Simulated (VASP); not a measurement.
# ZnSiP2 (I-42d) in VASP: further runs

ZnSiP2 is run at these levels: PBE+D3(BJ); tasks: single point, relaxation of cell and atoms.

All numbers are computed with VASP 6.6.1; they aren't measurements. Logs are shortened: lines on timing, memory, paths and dates and some standing lists are left out, and cuts for length are marked.

### 1 The cell of the first run

The structure is tetragonal, space group I-42d (No. 122). Conventional cell: a = 5.353 Å, b = 5.353 Å, c = 10.418 Å, α = 90.00°, β = 90.00°, γ = 90.00°. Within 3.1 Å of Zn (site symmetry -4) lie 4 P at 2.35 Å. Within 3.0 Å of Si (site symmetry -4) lie 4 P at 2.25 Å. Within 3.0 Å of P (site symmetry 2) lie 2 Si at 2.25 Å and 2 Zn at 2.35 Å.

### 2 Single point, PBE+D3(BJ)

Input file INCAR:

```
SYSTEM = ZnSiP2
PREC = Accurate
ENCUT = 500
EDIFF = 1E-6
ISMEAR = 0
SIGMA = 0.02
LREAL = .False.
LASPH = .True.
NELM = 120
ALGO = Normal
ISIF = 2
LWAVE = .False.
LCHARG = .False.
GGA = PE
IVDW = 12
NBANDS = 36
GGA_COMPAT = .False.
```

Input file KPOINTS:

```
regular mesh
0
Gamma
  8 8 8
  0 0 0
```

Input file POSCAR:

```
ZnSiP2
1.0
   -2.6763680082      2.6763680082      5.2089734446
    2.6763680082     -2.6763680082      5.2089734446
    2.6763680082      2.6763680082     -5.2089734446
Zn Si P
2 2 4
Direct
    0.0000000000      0.0000000000      0.0000000000
    0.7500000000      0.2500000000      0.5000000000
    0.5000000000      0.5000000000      0.0000000000
    0.2500000000      0.7500000000      0.5000000000
    0.3750000000      0.3910982350      0.5160982350
    0.8750000000      0.8589017650      0.4839017650
    0.6089017650      0.1250000000      0.9839017650
    0.1410982350      0.6250000000      0.0160982350
```

Potentials or basis: VASP PAW PBE potentials, release 64 (Zn, Si, P).

The run is started by

```console
$ cat potpaw_PBE.64/Zn/POTCAR potpaw_PBE.64/Si/POTCAR potpaw_PBE.64/P/POTCAR > POTCAR
$ mpirun -np 1 vasp_std > vasp.out
```

OUTCAR:

```text
SYSTEM = ZnSiP2
   PREC = Accurate
   ENCUT = 500
   EDIFF = 1E-6
   ISMEAR = 0
   LREAL = .False.
   LASPH = .True.
   NELM = 120
   ISIF = 2
   GGA = PE
   IVDW = 12
 IVDW          = 12

 ion  position               nearest neighbor table
   1  0.000  0.000  0.000-   5 2.35   7 2.35   8 2.35   6 2.35
   2  0.750  0.250  0.500-   8 2.35   5 2.35   6 2.35   7 2.35
   3  0.500  0.500  0.000-   5 2.25   6 2.25   7 2.25   8 2.25
   4  0.250  0.750  0.500-   5 2.25   6 2.25   7 2.25   8 2.25
   5  0.375  0.391  0.516-   3 2.25   4 2.25   2 2.35   1 2.35
   6  0.875  0.859  0.484-   3 2.25   4 2.25   1 2.35   2 2.35
   7  0.609  0.125  0.984-   3 2.25   4 2.25   2 2.35   1 2.35
   8  0.141  0.625  0.016-   3 2.25   4 2.25   1 2.35   2 2.35

  LATTYP: Found a body centered tetragonal cell.
 ALAT       =     5.3527360164
 C/A-ratio  =     1.9462844529

  Lattice vectors:

 A1 = (  -2.6763680082,   2.6763680082,   5.2089734446)
 A2 = (   2.6763680082,  -2.6763680082,   5.2089734446)
 A3 = (   2.6763680082,   2.6763680082,  -5.2089734446)

Analysis of symmetry for initial positions (statically):
=====================================================================
 Subroutine PRICEL returns:
 Original cell was already a primitive cell.

 Routine SETGRP: Setting up the symmetry group for a
 body centered tetragonal supercell.

 Subroutine GETGRP returns: Found  8 space group operations
 (whereof  4 operations were pure point group operations)
 out of a pool of 16 trial point group operations.

The static configuration has the point symmetry S_4 .
 The point group associated with its full space group is D_2d.

Analysis of symmetry for dynamics (positions and initial velocities):
=====================================================================
 Subroutine PRICEL returns:
 Original cell was already a primitive cell.

 Routine SETGRP: Setting up the symmetry group for a
 body centered tetragonal supercell.

 Subroutine GETGRP returns: Found  8 space group operations
 (whereof  4 operations were pure point group operations)
 out of a pool of 16 trial point group operations.

The dynamic configuration has the point symmetry S_4 .
 The point group associated with its full space group is D_2d.

 Subroutine INISYM returns: Found  8 space group operations
 (whereof  4 operations are pure point group operations),
 and found     1 'primitive' translations

----------------------------------------------------------------------------------------

                                     Primitive cell

  volume of cell :     149.2464

  direct lattice vectors                    reciprocal lattice vectors
    -2.676368008  2.676368008  5.208973445     0.000000000  0.186820347  0.095988203
     2.676368008 -2.676368008  5.208973445     0.186820347  0.000000000  0.095988203
     2.676368008  2.676368008 -5.208973445     0.186820347  0.186820347  0.000000000

  length of vectors
     6.438889328  6.438889328  6.438889328     0.210037085  0.210037085  0.264203868

  position of ions in fractional coordinates (direct lattice)
     0.000000000  0.000000000  0.000000000
     0.750000000  0.250000000  0.500000000
     0.500000000  0.500000000  0.000000000
     0.250000000  0.750000000  0.500000000
     0.375000000  0.391098235  0.516098235
     0.875000000  0.858901765  0.483901765
     0.608901765  0.125000000  0.983901765
     0.141098235  0.625000000  0.016098235

  ion indices of the primitive-cell ions
   primitive index   ion index
                 1           1
                 2           2
                 3           3
                 4           4
                 5           5
                 6           6
                 7           7
                 8           8

----------------------------------------------------------------------------------------

 KPOINTS: regular mesh

Automatic generation of k-mesh.
 Grid dimensions read from file:
 generate k-points for:    8    8    8

 Generating k-lattice:

  Cartesian coordinates                     Fractional coordinates (reciprocal lattice)
     0.000000000  0.023352543  0.011998525     0.125000000 -0.000000000  0.000000000
     0.023352543  0.000000000  0.011998525    -0.000000000  0.125000000  0.000000000
     0.023352543  0.023352543  0.000000000     0.000000000  0.000000000  0.125000000

  Length of vectors
     0.026254636  0.026254636  0.033025484

  Shift w.r.t. Gamma in fractional coordinates (k-lattice)
     0.000000000  0.000000000  0.000000000

 Subroutine IBZKPT returns following result:
 ===========================================

 Found     59 irreducible k-points:

 Following reciprocal coordinates:
            Coordinates               Weight
  0.000000  0.000000  0.000000      1.000000
  0.125000  0.000000  0.000000      8.000000
  0.250000  0.000000  0.000000      8.000000
  0.375000  0.000000 -0.000000      8.000000
  0.500000  0.000000  0.000000      4.000000
  0.125000  0.125000  0.000000      8.000000
[... 16 lines left out ...]
  0.250000  0.125000  0.125000     16.000000
  0.375000  0.125000  0.125000      8.000000
 [... further k-points ...]
   k-points           NKPTS =     59   k-points in BZ     NKDIM =     59   number of bands    NBANDS=     36
   number of dos      NEDOS =    301   number of ions     NIONS =      8
   total plane-waves  NPLWV = 110592
   dimension x,y,z NGX =    48 NGY =   48 NGZ =   48
   dimension x,y,z NGXF=    96 NGYF=   96 NGZF=   96
   ions per type =               2   2   4
   NGX,Y,Z   is equivalent  to a cutoff of  12.39, 12.39, 12.39 a.u.
   NGXF,Y,Z  is equivalent  to a cutoff of  24.79, 24.79, 24.79 a.u.
 SYSTEM =  ZnSiP2
   PREC   = accura    normal or accurate (medium, high low for compatibility)
   ISTART =      0    job   : 0-new  1-cont  2-samecut
   ICHARG =      2    charge: 1-file 2-atom 10-const
   ISPIN  =      1    spin polarized calculation?
   LNONCOLLINEAR =      F non collinear calculations
   LSORBIT =      F    spin-orbit coupling
   LASPH  =      T    aspherical Exc in radial PAW
   ENCUT  =  500.0 eV  36.75 Ry    6.06 a.u.  11.74 11.74 11.74*2*pi/ulx,y,z
   NELM   =    120;   NELMIN=  2; NELMDL= -5     # of ELM steps
   EDIFF  = 0.1E-05   stopping-criterion for ELM
   LREAL  =      F    real-space projection
[... 7 lines left out ...]
   TEBEG  =    0.0;   TEEND  =   0.0 temperature during run
   PSTRESS=    0.0 pullay stress
   NELECT =      52.0000    total number of electrons
   NUPDOWN=      -1.0000    fix difference up-down
   EMIN   =  10.00;   EMAX   =-10.00  energy-range for DOS
   EFERMI =   0.00;   METHOD = LEGACY
   ISMEAR =     0;   SIGMA  =   0.02  broadening in eV -4-tet -1-fermi 0-gaus
   EFERMI_NEDOS =   21; number of points for ismear=-14 and -15
   IALGO  =     38    algorithm
   IMIX   =      4    mixing-type and parameters
     AMIX     =   0.40;   BMIX     =  1.00
     AMIX_MAG =   1.60;   BMIX_MAG =  1.00
  volume/ion in A,a.u.               =      18.66       125.90
  Fermi-wavevector in a.u.,A,eV,Ry     =   1.151970  2.176909 18.055420  1.327036
  Thomas-Fermi vector in A             =   2.288625
   LORBIT       =      0    0 simple, 1 ext, 2 COOP (PROOUT), +10 PAW based schemes
   GGA     = PE    functional components
   LHFCALC =     F    Hartree Fock is set to
   AEXX    =    0.0000 exact exchange contribution
   IVDW    =    12    specifies the selected vdW correction
   LEPSILON=     F    determine dielectric tensor
   LRPA    =     F    only Hartree local field effects (RPA)
 non-spin polarized calculation
 Gauss-broadening in eV      SIGMA  =   0.02
  energy-cutoff  :      500.00
  volume of cell :      149.25
 maximum number of plane-waves:      3814
   NGX = 23   NGY = 23   NGZ = 23

 number of electron      52.0000022 magnetization

 Free energy of the ion-electron system (eV)
  ---------------------------------------------------
  ext. energy  EPLUGINS =         0.00000000
  ---------------------------------------------------
  free energy    TOTEN  =       -37.14934708 eV

  energy without entropy =      -37.14934708  energy(sigma->0) =      -37.14934708

 E-fermi :   4.8879     XC(G=0):  -9.8620

 val. band max:        4.7759640642   @ k =   0.0000   0.0000   0.0000
 cond. band min:       6.0523462514   @ k =   0.0000   0.0000   0.0000
 fundamental gap:      1.2763821871
 Fermi energy:         4.8878846197

 k-point     1 :       0.0000    0.0000    0.0000
  band No.  band energies     occupation
      1      -8.3678      2.00000
      2      -5.3893      2.00000
      3      -5.3860      2.00000
      4      -5.3860      2.00000
      5      -3.8618      2.00000
      6      -2.0898      2.00000
[... 28 lines left out ...]
     35      10.0580      0.00000
     36      10.4463      0.00000

 k-point     2 :       0.1250    0.0000    0.0000
  band No.  band energies     occupation
      1      -8.2955      2.00000
      2      -5.5734      2.00000
      3      -5.4500      2.00000
      4      -5.4129      2.00000
      5      -3.6899      2.00000
      6      -2.1184      2.00000
[... 28 lines left out ...]
     35       9.9769      0.00000
     36      10.5023      0.00000

 k-point     3 :       0.2500    0.0000    0.0000
  band No.  band energies     occupation
      1      -8.0868      2.00000
      2      -5.9941      2.00000
      3      -5.5745      2.00000
      4      -5.4928      2.00000
      5      -3.3560      2.00000
      6      -2.2774      2.00000
[... 28 lines left out ...]
     35       9.8774      0.00000
     36      10.7159      0.00000
[... 742 lines left out ...]
 k-point    23 :       0.2500    0.1250    0.1250
  band No.  band energies     occupation
      1      -7.5914      2.00000
      2      -6.4828      2.00000
      3      -5.8775      2.00000
      4      -5.6298      2.00000
      5      -2.9382      2.00000
      6      -2.4121      2.00000
[... 28 lines left out ...]
     35      10.3454      0.00000
     36      10.6276      0.00000

 k-point    24 :       0.3750    0.1250    0.1250
  band No.  band energies     occupation
      1      -7.3897      2.00000
      2      -6.7112      2.00000
      3      -5.9053      2.00000
      4      -5.6745      2.00000
      5      -2.8440      2.00000
      6      -2.4476      2.00000
[... 28 lines left out ...]
     35       9.9909      0.00000
     36      10.4993      0.00000

 [... further k-points ...]

------------------------ aborting loop because EDIFF is reached ----------------------------------------

 Edisp (eV)   -2.83531

 E8    (eV) :    -1.1323

  FORCE on cell =-STRESS in cart. coord.  units (eV):
  Direction    XX          YY          ZZ          XY          YZ          ZX
  --------------------------------------------------------------------------------------
  -------------------------------------------------------------------------------------
  Total       0.01945     0.01945    -0.00115     0.00000    -0.00000     0.00000
  in kB       0.20877     0.20877    -0.01230     0.00000    -0.00000     0.00000
  external pressure =        0.14 kB  Pullay stress =        0.00 kB

 VOLUME and BASIS-vectors are now :
 -----------------------------------------------------------------------------
  energy-cutoff  :      500.00
  volume of cell :      149.25
      direct lattice vectors                 reciprocal lattice vectors
    -2.676368008  2.676368008  5.208973445     0.000000000  0.186820347  0.095988203
     2.676368008 -2.676368008  5.208973445     0.186820347  0.000000000  0.095988203
     2.676368008  2.676368008 -5.208973445     0.186820347  0.186820347  0.000000000

 POSITION                                       TOTAL-FORCE (eV/Angst)
 -----------------------------------------------------------------------------------
      0.00000      0.00000      0.00000         0.000000     -0.000000      0.000000
      0.00000      2.67637      2.60449         0.000000      0.000000      0.000000
      0.00000      0.00000      5.20897         0.000000      0.000000      0.000000
      2.67637      0.00000      2.60449         0.000000     -0.000000      0.000000
      1.42435      1.33818      1.30224         0.031581      0.000000      0.000000
      1.25201      1.33818      6.51122        -0.031581      0.000000      0.000000
      1.33818      3.92838     -1.30224         0.000000     -0.031581      0.000000
      1.33818     -1.25201      3.90673         0.000000      0.031581      0.000000
 -----------------------------------------------------------------------------------
    total drift:                               -0.000002     -0.000002     -0.000004

  FREE ENERGIE OF THE ION-ELECTRON SYSTEM (eV)
  ---------------------------------------------------
  free  energy   TOTEN  =       -39.9846567158 eV

  energy  without entropy=      -39.9846567158  energy(sigma->0) =      -39.98465672
```

It took 2.3 min on 1 thread of Intel Xeon 6975P-C (Granite Rapids), shared host; peak memory 0.49 GiB.

Results:

```
Free energy                : -39.9847 eV
Pressure                   : 0.0 GPa
Largest force              : 0.032 eV/Å
Band gap on the k mesh     : 1.28 eV
Dispersion energy per atom : -0.354 eV
```

Forces in eV/Å, atoms in the order of the input:
```
Zn   0.000  0.000  0.000
Zn   0.000  0.000  0.000
Si   0.000  0.000  0.000
Si   0.000  0.000  0.000
P    0.032  0.000  0.000
P   -0.032  0.000  0.000
P    0.000 -0.032  0.000
P    0.000  0.032  0.000
```

### 3 Relaxation of cell and atoms, PBE+D3(BJ)

This run uses another cell than the first one, of 19.33 Å³/atom.

Input file INCAR:

```
  ALGO = Normal
  EDIFF = 1E-7
  EDIFFG = -0.005
  ENCUT = 500
  GGA = PE
  GGA_COMPAT = F
  IBRION = 2
  ISIF = 3
  ISMEAR = 0
  IVDW = 12
  LASPH = T
  LCHARG = F
  LREAL = F
  LWAVE = F
  NELM = 120
  NELMIN = 4
  NSW = 70
  PREC = Accurate
  SIGMA = 0.02
```

Input file KPOINTS:

```
k-points
0
Gamma
  8 8 8
```

Input file POSCAR:

```
ZnSiP2
1.0
   -2.7089149145      2.7089149145      5.2688227675
    2.7089149145     -2.7089149145      5.2688227675
    2.7089149145      2.7089149145     -5.2688227675
Zn Si P
2 2 4
Direct
    0.0000000000      0.0000000000      0.0000000000
    0.7500000000      0.2500000000      0.5000000000
    0.5000000000      0.5000000000      0.0000000000
    0.2500000000      0.7500000000      0.5000000000
    0.3750000000      0.3922484430      0.5172484430
    0.8750000000      0.8577515570      0.4827515570
    0.6077515570      0.1250000000      0.9827515570
    0.1422484430      0.6250000000      0.0172484430
```

Potentials or basis: VASP PAW PBE potentials, release 64 (Zn, Si, P).

The run is started by

```console
$ cat potpaw_PBE.64/Zn/POTCAR potpaw_PBE.64/Si/POTCAR potpaw_PBE.64/P/POTCAR > POTCAR
$ mpirun -np 1 vasp_std > vasp.out
```

It took 9.2 min on 1 thread of Intel Xeon 6975P-C (Granite Rapids), shared host; peak memory 0.5 GiB.

The run converged. Its results:

```
Free energy                           : -39.9857 eV
Relaxed volume                        : 18.66 Å³/atom
Relaxed cell                          : a = 6.437 Å, b = 6.437 Å, c = 6.437 Å, α = 130.84°, β = 130.84°, γ = 72.06°
Space group after relaxing (to 0.1 Å) : I-42d (No. 122)
Energy gained by relaxing             : 6.6 meV/atom
Ionic steps                           : 5
Pressure after relaxing               : 0.0 GPa
Largest force after relaxing          : 0.004 eV/Å
Band gap on the k mesh                : 1.28 eV
Dispersion energy per atom            : -0.354 eV
```

Forces in eV/Å, atoms in the order of the input:
```
Zn   0.000  0.000  0.000
Zn   0.000  0.000  0.000
Si   0.000  0.000  0.000
Si   0.000  0.000  0.000
P   -0.004  0.000  0.000
P    0.004  0.000  0.000
P    0.000  0.004  0.000
P    0.000 -0.004  0.000
```

Step by step:
```tsv
step	energy change (eV)	largest force (eV/Å)	pressure (GPa)	volume (Å³)
1	0.0000	0.0289	-3.05	154.66
2	-0.0360	0.1092	1.86	146.56
3	-0.0521	0.0573	-0.01	149.36
4	-0.0525	0.0242	0.00	149.32
5	-0.0526	0.0037	0.01	149.29
```

Final structure:
```
Zn Si P
1.0
    -2.67755    2.67755    5.20593
     2.67755   -2.67755    5.20593
     2.67755    2.67755   -5.20593
Zn Si P
2 2 4
Direct
  0.00000 0.00000 0.00000
  0.75000 0.25000 0.50000
  0.50000 0.50000 0.00000
  0.25000 0.75000 0.50000
  0.37500 0.39164 0.51664
  0.87500 0.85836 0.48336
  0.60836 0.12500 0.98336
  0.14164 0.62500 0.01664
```

Levels at points of the mesh, in eV from the valence-band top:
```
           k point  band 23  band 24  band 25  band 26  band 27  band 28  band 29  band 30
(0.00, 0.00, 0.00)    -2.40    -0.13    -0.13     0.00     1.28     1.87     2.74     3.32
(0.50, 0.00, 0.00)    -2.20    -1.79    -1.48    -0.81     2.76     2.88     3.02     4.23
(0.50, 0.50, 0.00)    -1.06    -1.06    -0.57    -0.57     2.03     2.03     3.16     3.16
(0.50, 0.50, 0.50)    -1.92    -1.92    -1.15    -1.15     1.50     1.50     1.70     1.70
```

A k mesh can miss the band edges.
